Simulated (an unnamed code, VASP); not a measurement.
ZrO2 in VASP and in the unnamed code

File POSCAR:

```
ZrO2
1.0
    0.0000000000      2.5828887584      2.4683764489
    2.5828887584      0.0000000000      2.4683764489
    2.5828887584      2.5828887584      0.0000000000
Zr O
1 2
Direct
    0.0000000000      0.0000000000      0.0000000000
    0.2500000000      0.2500000000      0.2500000000
    0.7500000000      0.7500000000      0.7500000000
```

File INCAR.step1:

```
SYSTEM = ZrO2
ALGO = Normal
EDIFF = 1E-5
ENCUT = 660
GGA = PE
GGA_COMPAT = .False.
ISMEAR = 0
LASPH = .True.
LCHARG = .False.
LREAL = .False.
LWAVE = .True.
NBANDS = 19
NELM = 120
PREC = Accurate
SIGMA = 0.05
```

INCAR.step2

```
SYSTEM = ZrO2
ALGO = Normal
EDIFF = 1E-6
ENCUT = 660
GGA_COMPAT = .False.
ISIF = 2
ISMEAR = 0
ISTART = 1
LASPH = .True.
LCHARG = .True.
LELF = .True.
LMIXTAU = .True.
LREAL = .False.
LVHAR = .True.
LWAVE = .False.
METAGGA = R2SCAN
NBANDS = 19
NELM = 120
PREC = Accurate
SIGMA = 0.05
```

The input KPOINTS:

```
k-points
0
Gamma
  8 8 8
  0 0 0
```

Input for the unnamed code:

```yaml
crystal:
  lattice:
    - [0.0, 2.5828887584, 2.4683764489]
    - [2.5828887584, 0.0, 2.4683764489]
    - [2.5828887584, 2.5828887584, 0.0]
  atoms:
    - { symbol: Zr, position: [0.0, 0.0, 0.0] }
    - { symbol: O, position: [0.25, 0.25, 0.25] }
    - { symbol: O, position: [0.75, 0.75, 0.75] }
basis:
  ecutwfc: 500
kpoints:
  mp_grid: { grid: [8, 8, 8] }
hamiltonian:
  xc: r2scan
scf:
  occupations: { method: gaussian, width: 0.05 }
output:
  forces: true
  stress: true
  eigenvalues: true
```

Change from the starting cell: strain +0.015 along x and y, -0.030 along z, atoms carried along.

Alike in both runs: task single point; functional r2SCAN; k mesh 8 × 8 × 8; occupations gaussian, width 0.05 eV; no spin polarisation.

|  | VASP | unnamed code |
| --- | --- | --- |
| version | VASP 6.6.1 | unnamed code |
| potentials or method | VASP PAW PBE potentials, release 64 (Zr_sv, O), cutoff 660 eV | scalar-relativistic, plane waves, PAW |
| valence electrons in the cell | 24 | 24 |

VASP gave:

```
gap on the k mesh at the Fermi level (eV)                     : 3.30
least direct gap on the mesh (eV)                             : 3.79
pressure (GPa)                                                : 0.3
traceless stress, the component that is largest in VASP (GPa) : 13.89
```

Q: Which values does the unnamed code return?

A: gap on the k mesh at the Fermi level (eV): 3.31; least direct gap on the mesh (eV): 3.80; pressure (GPa): 0.3; traceless stress, the component that is largest in VASP (GPa): 13.90.

VASP's potentials were made for PBE, not for r2SCAN. With one functional, cell and mesh, what is left measures potentials, basis and numerics.

How long it took:

|  | VASP | unnamed code |
| --- | --- | --- |
| wall time | not given | 5.1 s |
| run on | 1 core | 2 threads |
| processor | Intel Xeon 6975P-C (Granite Rapids) | Intel Xeon at 2.5 GHz (Skylake/Cascade Lake) |
| launch command | `mpirun -np 1 vasp_std > vasp.out` | `dft run input.yaml --threads 2 --pin off --max-ram 5120MiB --backend cpu --events-out ev --progress --plain --runs-dir out` |

Each run was timed once on a host shared with other jobs, which can slow it. A time includes anything else that the run computed. The unnamed code was a development build. These times show the scale of the cost.
